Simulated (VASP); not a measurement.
Input of a VASP 6.6.1 run:

INCAR

```
SYSTEM = ZrS2
ALGO = Normal
DIPOL = 0.5 0.5 0.500
EDIFF = 1E-6
ENCUT = 400
GGA = PE
GGA_COMPAT = .False.
IDIPOL = 3
ISIF = 2
ISMEAR = 0
IVDW = 12
LASPH = .True.
LCHARG = .False.
LDIPOL = .True.
LREAL = .False.
LWAVE = .False.
NBANDS = 19
NELM = 120
NELMDL = -8
PREC = Accurate
SIGMA = 0.02
```

Contents of KPOINTS:

```
k-points
0
Gamma
  9 9 1
  0 0 0
```

POSCAR

```
ZrS2
1.0
    3.6490000000      0.0000000000      0.0000000000
   -1.8245000000      3.1601266984      0.0000000000
    0.0000000000      0.0000000000     32.0000000000
Zr S
1 2
Direct
    0.0000000000      0.0000000000      0.5000000000
    0.3333333333      0.6666666667      0.5455781250
    0.6666666667      0.3333333333      0.4544218750
```

Potentials or basis: VASP PAW PBE potentials, release 64 (Zr_sv, S).

The run is started by

```bash
$ cat potpaw_PBE.64/Zr_sv/POTCAR potpaw_PBE.64/S/POTCAR > POTCAR
$ mpirun -np 1 vasp_std > vasp.out
```

Q: Estimate the largest force.

A: 0.008 eV/Å.

Q: Estimate the band gap on the k mesh.

A: 1.13 eV (least direct gap 1.69 eV).

Forces in eV/Å, atoms in the order of the input:
```
Zr   0.000  0.000  0.000
S    0.000  0.000  0.008
S    0.000  0.000 -0.008
```

Timing: the PBE+D3(BJ) single point behind this (3 atoms in its input) needed 2.6 min (wall time) on one MPI rank of Intel Xeon Platinum 8488C (Sapphire Rapids). The host was shared with other jobs, which can slow a run.
